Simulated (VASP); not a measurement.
Ti3H: single point with PBE

The system is Ti3H, a slab with vacuum.

```
Ti H
1.0
     4.60374    0.00000    0.00000
    -2.30187    3.98696    0.00000
     0.00000    0.00000   22.49682
Ti H
6 2
Direct
  0.66667 0.33333 0.17780
  0.33333 0.66667 0.21957
  0.00000 0.00000 0.26135
  0.66667 0.33333 0.29805
  0.33333 0.66667 0.33046
  0.00000 0.00000 0.37769
  0.25726 0.00000 0.45459
  0.74274 0.00000 0.45459
```

- Program: VASP 6.6.1
- Task: single point
- Functional: PBE
- Potentials or basis: VASP PAW PBE potentials, release 64 (Ti_sv, H)
- Cutoff: 520 eV
- k mesh: 6 × 6 × 1
- Occupations: gaussian, width 0.1 eV
- Spin: no spin polarisation
- Dipole correction: yes
- Further INCAR settings: ALGO = Normal; EDIFF = 1e-06; NBANDS = 47

* Largest force: 2.179 eV/Å
* Band gap on the k mesh: zero (bands 37 and 38 overlap by 0.23 eV)

Forces in eV/Å, atoms in the order of the input:
```
Ti   0.000 -0.047  0.049
Ti   0.000  0.046  0.441
Ti   0.000 -0.033 -0.808
Ti   0.000  0.137 -0.519
Ti   0.000  0.069  0.618
Ti   0.000  0.219  2.168
H   -0.598 -0.195 -0.975
H    0.598 -0.195 -0.975
```

Levels at points of the mesh, in eV from the Fermi level:
| k point | band 33 | band 34 | band 35 | band 36 | band 37 | band 38 | band 39 | band 40 | band 41 | band 42 |
| --- | --- | --- | --- | --- | --- | --- | --- | --- | --- | --- |
| (0.00, 0.00, 0.00) | -0.49 | -0.49 | -0.45 | -0.18 | -0.13 | -0.10 | 0.02 | 0.10 | 0.35 | 0.57 |
| (0.50, 0.00, 0.00) | -0.66 | -0.63 | -0.40 | -0.23 | -0.16 | -0.06 | 0.03 | 0.41 | 0.44 | 0.92 |
| (0.00, 0.50, 0.00) | -0.57 | -0.41 | -0.25 | -0.21 | -0.11 | 0.02 | 0.27 | 0.30 | 0.44 | 0.81 |

Wall time 19 min on 1 thread of Intel Xeon 8259CL, on a shared host, peak memory 0.57 GiB.
